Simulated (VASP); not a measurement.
# Yb2VH6 (P-3m1) in VASP: single point with PBE

Aim: the single point of Yb2VH6 with PBE.

Everything below comes from runs of VASP 6.6.1. Logs are shortened: lines on timing, memory, paths and dates and some standing lists are left out, and cuts for length are marked.

## (1) The cell of the first run

It takes space group P-3m1 (No. 164, trigonal). Conventional cell: a = 5.087 Å, b = 5.087 Å, c = 3.895 Å, α = 90.00°, β = 90.00°, γ = 120.00°. Yb (site symmetry 3m) has 12 H at 2.33 to 2.55 Å within 3.1 Å. Within 2.4 Å of V (site symmetry -3m) lie 6 H at 1.83 Å. Within 2.4 Å of H (site symmetry m) lie 1 V at 1.83 Å and 2 H at 2.32 Å and 2 Yb at 2.33 to 2.39 Å.

## (2) Single point, PBE, collinear spin, ferromagnetic start

Contents of INCAR:

```
SYSTEM = Yb2VH6
PREC = Accurate
ENCUT = 520
EDIFF = 1E-6
ISMEAR = -1
SIGMA = 0.1
LREAL = .FALSE.
LASPH = .TRUE.
NELM = 150
ALGO = Normal
ISIF = 2
LWAVE = .FALSE.
LCHARG = .FALSE.
ISPIN = 2
MAGMOM = 0.15 0.15 1.55 0 0 0 0 0 0
LORBIT = 11
LMAXMIX = 6
GGA = PE
NBANDS = 48
```

Contents of KPOINTS:

```
Automatic mesh
0
G
  4 4 5
  0 0 0
```

Contents of POSCAR:

```
Yb2VH6
1.0
    5.0867465004      0.0000049502      0.0000037066
   -2.5433689583      4.4052541699     -0.0000037066
    0.0000027602     -0.0000015936      3.8948910638
Yb V H
2 1 6
Direct
    0.3333335322      0.6666664678      0.2591561159
    0.6666664678      0.3333335322      0.7408438841
    0.0000000000      0.0000000000      0.0000000000
    0.8186851071      0.1813148929      0.2314054337
    0.8186858182      0.6373708455      0.2314046297
    0.3626291545      0.1813141818      0.2314046297
    0.1813148929      0.8186851071      0.7685945663
    0.6373708455      0.8186858182      0.7685953703
    0.1813141818      0.3626291545      0.7685953703
```

Potentials or basis: VASP PAW PBE potentials, release 64 (Yb, V_sv, H).

Launch:

```bash
$ cat potpaw_PBE.64/Yb/POTCAR potpaw_PBE.64/V_sv/POTCAR potpaw_PBE.64/H/POTCAR > POTCAR
$ mpirun -np 1 vasp_std > vasp.out
```

OUTCAR:

```text
SYSTEM = Yb2VH6
   PREC = Accurate
   ENCUT = 520
   EDIFF = 1E-6
   ISMEAR = -1
   LREAL = .FALSE.
   LASPH = .TRUE.
   NELM = 150
   ISIF = 2
   ISPIN = 2
   LORBIT = 11
   GGA = PE

 ion  position               nearest neighbor table
   1  0.333  0.667  0.259-   8 2.33   9 2.33   7 2.33   3 3.11   3 3.11   3 3.11   2 3.48   2 3.48
                             2 3.48   2 3.56   2 3.56   2 3.56
   2  0.667  0.333  0.741-   6 2.33   5 2.33   4 2.33   3 3.11   3 3.11   3 3.11   1 3.48   1 3.48
                             1 3.48   1 3.56   1 3.56   1 3.56
   3  0.000  0.000  0.000-   4 1.83   7 1.83   6 1.83   8 1.83   5 1.83   9 1.83   2 3.11   1 3.11
                             2 3.11   1 3.11   1 3.11   2 3.11
   4  0.819  0.181  0.231-   3 1.83   2 2.33
   5  0.819  0.637  0.231-   3 1.83   2 2.33
   6  0.363  0.181  0.231-   3 1.83   2 2.33
   7  0.181  0.819  0.769-   3 1.83   1 2.33
   8  0.637  0.819  0.769-   3 1.83   1 2.33
   9  0.181  0.363  0.769-   3 1.83   1 2.33

  LATTYP: Found a hexagonal cell.
 ALAT       =     5.0867465004
 C/A-ratio  =     0.7656939585

  Lattice vectors:

 A1 = (   5.0867465004,   0.0000049502,   0.0000037066)
 A2 = (  -2.5433689583,   4.4052541699,  -0.0000037066)
 A3 = (   0.0000027602,  -0.0000015936,   3.8948910638)

Analysis of symmetry for initial positions (statically):
=====================================================================
 Subroutine PRICEL returns:
 Original cell was already a primitive cell.

 Routine SETGRP: Setting up the symmetry group for a
 hexagonal supercell.

 Subroutine GETGRP returns: Found 12 space group operations
 (whereof 12 operations were pure point group operations)
 out of a pool of 24 trial point group operations.

The static configuration has the point symmetry D_3d.

Analysis of symmetry for dynamics (positions and initial velocities):
=====================================================================
 Subroutine PRICEL returns:
 Original cell was already a primitive cell.

 Routine SETGRP: Setting up the symmetry group for a
 hexagonal supercell.

 Subroutine GETGRP returns: Found 12 space group operations
 (whereof 12 operations were pure point group operations)
 out of a pool of 24 trial point group operations.

The dynamic configuration has the point symmetry D_3d.

Analysis of structural, dynamic, and magnetic symmetry:
=====================================================================
 Subroutine PRICEL returns:
 Original cell was already a primitive cell.

 Routine SETGRP: Setting up the symmetry group for a
 hexagonal supercell.

 Subroutine GETGRP returns: Found 12 space group operations
 (whereof 12 operations were pure point group operations)
 out of a pool of 24 trial point group operations.

The overall configuration has the point symmetry D_3d.

 Subroutine INISYM returns: Found 12 space group operations
 (whereof 12 operations are pure point group operations),
 and found     1 'primitive' translations

----------------------------------------------------------------------------------------

                                     Primitive cell

  volume of cell :      87.2784

  direct lattice vectors                    reciprocal lattice vectors
     5.086746500  0.000004950  0.000003707     0.196589203  0.113500574 -0.000000093
    -2.543368958  4.405254170 -0.000003707    -0.000000221  0.227001530  0.000000093
     0.000002760 -0.000001594  3.894891064    -0.000000187  0.000000108  0.256746590

  length of vectors
     5.086746500  5.086746500  3.894891064     0.227001530  0.227001530  0.256746590

  position of ions in fractional coordinates (direct lattice)
     0.333333532  0.666666468  0.259156116
     0.666666468  0.333333532  0.740843884
     0.000000000  0.000000000  0.000000000
     0.818685107  0.181314893  0.231405434
     0.818685818  0.637370846  0.231404630
     0.362629154  0.181314182  0.231404630
     0.181314893  0.818685107  0.768594566
     0.637370846  0.818685818  0.768595370
     0.181314182  0.362629154  0.768595370

  ion indices of the primitive-cell ions
   primitive index   ion index
                 1           1
                 2           2
                 3           3
                 4           4
                 5           5
                 6           6
                 7           7
                 8           8
                 9           9

----------------------------------------------------------------------------------------

 KPOINTS: Automatic mesh

Automatic generation of k-mesh.
 Grid dimensions read from file:
 generate k-points for:    4    4    5

 Generating k-lattice:

  Cartesian coordinates                     Fractional coordinates (reciprocal lattice)
     0.049147301  0.028375143 -0.000000023     0.250000000 -0.000000000  0.000000000
    -0.000000055  0.056750383  0.000000023    -0.000000000  0.250000000  0.000000000
    -0.000000037  0.000000022  0.051349318     0.000000000 -0.000000000  0.200000000

  Length of vectors
     0.056750383  0.056750383  0.051349318

  Shift w.r.t. Gamma in fractional coordinates (k-lattice)
     0.000000000  0.000000000  0.000000000

 Subroutine IBZKPT returns following result:
 ===========================================

 Found     14 irreducible k-points:

 Following reciprocal coordinates:
            Coordinates               Weight
  0.000000  0.000000  0.000000      1.000000
  0.250000  0.000000 -0.000000      6.000000
  0.500000  0.000000 -0.000000      3.000000
  0.250000  0.250000 -0.000000      6.000000
  0.000000  0.000000  0.200000      2.000000
  0.250000  0.000000  0.200000      6.000000
  0.000000  0.250000  0.200000      6.000000
  0.500000  0.000000  0.200000      6.000000
  0.250000  0.250000  0.200000     12.000000
  0.000000  0.000000  0.400000      2.000000
  0.250000  0.000000  0.400000      6.000000
  0.000000  0.250000  0.400000      6.000000
  0.500000  0.000000  0.400000      6.000000
  0.250000  0.250000  0.400000     12.000000
   k-points           NKPTS =     14   k-points in BZ     NKDIM =     14   number of bands    NBANDS=     48
   number of dos      NEDOS =    301   number of ions     NIONS =      9
   total plane-waves  NPLWV =  48000
   dimension x,y,z NGX =    40 NGY =   40 NGZ =   30
   dimension x,y,z NGXF=    80 NGYF=   80 NGZF=   60
   ions per type =               2   1   6
   NGX,Y,Z   is equivalent  to a cutoff of  13.07, 13.07, 12.80 a.u.
   NGXF,Y,Z  is equivalent  to a cutoff of  26.15, 26.15, 25.61 a.u.
 SYSTEM =  Yb2VH6
   PREC   = accura    normal or accurate (medium, high low for compatibility)
   ISTART =      0    job   : 0-new  1-cont  2-samecut
   ICHARG =      2    charge: 1-file 2-atom 10-const
   ISPIN  =      2    spin polarized calculation?
   LNONCOLLINEAR =      F non collinear calculations
   LSORBIT =      F    spin-orbit coupling
   LASPH  =      T    aspherical Exc in radial PAW
   ENCUT  =  520.0 eV  38.22 Ry    6.18 a.u.   9.46  9.46  7.24*2*pi/ulx,y,z
   NELM   =    150;   NELMIN=  2; NELMDL= -5     # of ELM steps
   EDIFF  = 0.1E-05   stopping-criterion for ELM
   LREAL  =      F    real-space projection
   EDIFFG = 0.1E-04   stopping-criterion for IOM
   NSW    =      0    number of steps for IOM
   IBRION =     -1    ionic relax: 0-MD 1-quasi-New 2-CG
   NFREE  =      0    steps in history (QN), initial steepest desc. (CG)
   ISIF   =      2    stress and relaxation
   ISYM   =      2    0-nonsym 1-usesym 2-fastsym
   POTIM  = 0.5000    time-step for ionic-motion
   TEBEG  =    0.0;   TEEND  =   0.0 temperature during run
   PSTRESS=    0.0 pullay stress
   NELECT =      67.0000    total number of electrons
   NUPDOWN=      -1.0000    fix difference up-down
   EMIN   =  10.00;   EMAX   =-10.00  energy-range for DOS
   EFERMI =   0.00;   METHOD = LEGACY
   ISMEAR =    -1;   SIGMA  =   0.10  broadening in eV -4-tet -1-fermi 0-gaus
   EFERMI_NEDOS =   21; number of points for ismear=-14 and -15
   IALGO  =     38    algorithm
   IMIX   =      4    mixing-type and parameters
     AMIX     =   0.40;   BMIX     =  1.00
     AMIX_MAG =   1.60;   BMIX_MAG =  1.00
  volume/ion in A,a.u.               =       9.70        65.44
  Fermi-wavevector in a.u.,A,eV,Ry     =   1.498986  2.832673 30.571731  2.246959
  Thomas-Fermi vector in A             =   2.610674
   LORBIT       =     11    0 simple, 1 ext, 2 COOP (PROOUT), +10 PAW based schemes
   GGA     = PE    functional components
   LHFCALC =     F    Hartree Fock is set to
   AEXX    =    0.0000 exact exchange contribution
   IVDW    =     0    specifies the selected vdW correction
   LEPSILON=     F    determine dielectric tensor
   LRPA    =     F    only Hartree local field effects (RPA)
 spin polarized calculation
  energy-cutoff  :      520.00
  volume of cell :       87.28
 maximum number of plane-waves:      2362
 NGX is ok and might be reduce to    40
   NGX = 19   NGY = 19   NGZ = 15

 number of electron      67.0000026 magnetization       2.6348080

 Free energy of the ion-electron system (eV)
  ---------------------------------------------------
  ext. energy  EPLUGINS =         0.00000000
  ---------------------------------------------------
  free energy    TOTEN  =       -39.77839264 eV

  energy without entropy =      -39.60856482  energy(sigma->0) =      -39.69347873

 E-fermi :   3.7609     XC(G=0): -10.9041

 val. band max:        3.6955357917   @ k =   0.2500   0.2500   0.4000
 cond. band min:       3.7719436366   @ k =   0.0000   0.2500   0.4000
 fundamental gap:      0.0764078449
 Fermi energy:         3.7608756107

 spin component 1

 k-point     1 :       0.0000    0.0000    0.0000
  band No.  band energies     occupation
      1     -61.0831      1.00000
      2     -48.0480      1.00000
      3     -48.0134      1.00000
      4     -34.9993      1.00000
      5     -34.9702      1.00000
      6     -34.9702      1.00000
[... 37 lines left out ...]
     44       9.3025      0.00000
     45       9.3025      0.00000
[... 582 lines left out ...]
      4     -35.0067      1.00000
      5     -34.9696      1.00000
      6     -34.9693      1.00000
[... 37 lines left out ...]
     44       9.1889      0.00000
     45       9.5103      0.00000
 Fermi energy:         3.7608756107

 spin component 2

 k-point     1 :       0.0000    0.0000    0.0000
  band No.  band energies     occupation
      1     -59.2153      1.00000
      2     -47.9839      1.00000
      3     -47.9490      1.00000
      4     -33.2059      1.00000
      5     -33.2059      1.00000
      6     -32.9579      1.00000
[... 37 lines left out ...]
     44       9.5587      0.00000
     45       9.5587      0.00000
[... 582 lines left out ...]
      4     -33.2053      1.00000
      5     -33.2050      1.00000
      6     -32.9657      1.00000
[... 37 lines left out ...]
     44       9.4085      0.00000
     45       9.9339      0.00000
 [bands above 45 left out]

------------------------ aborting loop because EDIFF is reached ----------------------------------------

  FORCE on cell =-STRESS in cart. coord.  units (eV):
  Direction    XX          YY          ZZ          XY          YZ          ZX
  --------------------------------------------------------------------------------------
  -------------------------------------------------------------------------------------
  Total       -0.1345968     -0.1345971     -0.1543463     -0.0000003      0.0000001     -0.0000002
  in kB       -2.4708057     -2.4708113     -2.8333490     -0.0000048      0.0000022     -0.0000038
  external PRESSURE =      -2.5916553 kB  Pullay stress =       0.0000000 kB

 VOLUME and BASIS-vectors are now :
 -----------------------------------------------------------------------------
  energy-cutoff  :      520.00
  volume of cell :       87.28
      direct lattice vectors                 reciprocal lattice vectors
     5.086746500  0.000004950  0.000003707     0.196589203  0.113500574 -0.000000093
    -2.543368958  4.405254170 -0.000003707    -0.000000221  0.227001530  0.000000093
     0.000002760 -0.000001594  3.894891064    -0.000000187  0.000000108  0.256746590

 POSITION                                       TOTAL-FORCE (eV/Angst)
 -----------------------------------------------------------------------------------
      0.00001      2.93684      1.00938        -0.000000      0.000000     -0.005079
      2.54338      1.46842      2.88551         0.000000     -0.000000      0.005079
      0.00000      0.00000      0.00000         0.000000      0.000000      0.000000
      3.70329      0.79874      0.90130        -0.007752      0.004476      0.002964
      2.54338      2.80778      0.90130        -0.000000     -0.008952      0.002964
      1.38345      0.79874      0.90130         0.007752      0.004476      0.002964
     -1.15991      3.60652      2.99359         0.007752     -0.004476     -0.002964
      1.15993      3.60652      2.99359        -0.007752     -0.004476     -0.002964
      0.00000      1.59747      2.99359         0.000000      0.008952     -0.002964
 -----------------------------------------------------------------------------------
    total drift:                                0.000000     -0.000000     -0.000000

  FREE ENERGIE OF THE ION-ELECTRON SYSTEM (eV)
  ---------------------------------------------------
  free  energy   TOTEN  =       -39.7783926430 eV

  energy  without entropy=      -39.6085648190  energy(sigma->0) =      -39.69347873

 total charge

# of ion       s       p       d       f       tot
--------------------------------------------------
    1        2.122   6.036   0.400  13.590  22.148
    2        2.122   6.036   0.400  13.590  22.148
    3        2.235   6.200   3.133   0.000  11.569
    4        0.545   0.009   0.000   0.000   0.554
    5        0.545   0.009   0.000   0.000   0.554
    6        0.545   0.009   0.000   0.000   0.554
    7        0.545   0.009   0.000   0.000   0.554
    8        0.545   0.009   0.000   0.000   0.554
    9        0.545   0.009   0.000   0.000   0.554
--------------------------------------------------
tot          9.751  18.324   3.933  27.180  59.188

 magnetization (x)

# of ion       s       p       d       f       tot
--------------------------------------------------
    1       -0.000   0.009   0.017   0.130   0.157
    2       -0.000   0.009   0.017   0.130   0.157
    3        0.024   0.024   1.934   0.000   1.982
    4       -0.006   0.002   0.000   0.000  -0.004
    5       -0.006   0.002   0.000   0.000  -0.004
    6       -0.006   0.002   0.000   0.000  -0.004
    7       -0.006   0.002   0.000   0.000  -0.004
    8       -0.006   0.002   0.000   0.000  -0.004
    9       -0.006   0.002   0.000   0.000  -0.004
--------------------------------------------------
tot         -0.013   0.053   1.969   0.260   2.270
```

Wall time 7.3 min (1 thread of Oxide Virtual Turin-like, shared host); peak memory 0.28 GiB.

What came out:

```
Free energy                                           : -39.7784 eV
Pressure                                              : -0.3 GPa
Largest force                                         : 0.009 eV/Å
Net moment                                            : 2.63 μB per cell
Site moments                                          : Yb +0.16; V +1.98; H -0.00 μB
Valence electrons inside the program's atomic spheres : Yb 22.15; V 11.57; H 0.55
```

Forces on the atoms (eV/Å):
```
Yb   0.000  0.000 -0.005
Yb   0.000  0.000  0.005
V    0.000  0.000  0.000
H   -0.008  0.004  0.003
H    0.000 -0.009  0.003
H    0.008  0.004  0.003
H    0.008 -0.004 -0.003
H   -0.008 -0.004 -0.003
H    0.000  0.009 -0.003
```

Levels at points of the mesh, in eV from the Fermi level:
Spin up:
```csv
k point,band 32,band 33,band 34,band 35,band 36,band 37,band 38,band 39
"(0.00, 0.00, 0.00)",-0.55,-0.52,-0.51,-0.51,1.64,1.83,1.83,3.27
"(0.50, 0.00, 0.00)",-0.50,-0.49,-0.49,-0.27,0.59,1.64,1.97,2.59
```
Spin down:
| k point | band 30 | band 31 | band 32 | band 33 | band 34 | band 35 |
| --- | --- | --- | --- | --- | --- | --- |
| (0.00, 0.00, 0.00) | -0.44 | -0.44 | -0.44 | 0.37 | 0.86 | 0.86 |
| (0.50, 0.00, 0.00) | -0.40 | -0.34 | -0.16 | 0.03 | 0.17 | 0.95 |

Caveat: spin-orbit coupling is left out, which moves the levels of the heavy elements; without U or exact exchange the f levels are misplaced, which can close gaps and shift moments and volumes. The state reached can hang on the start; a lower one may exist.
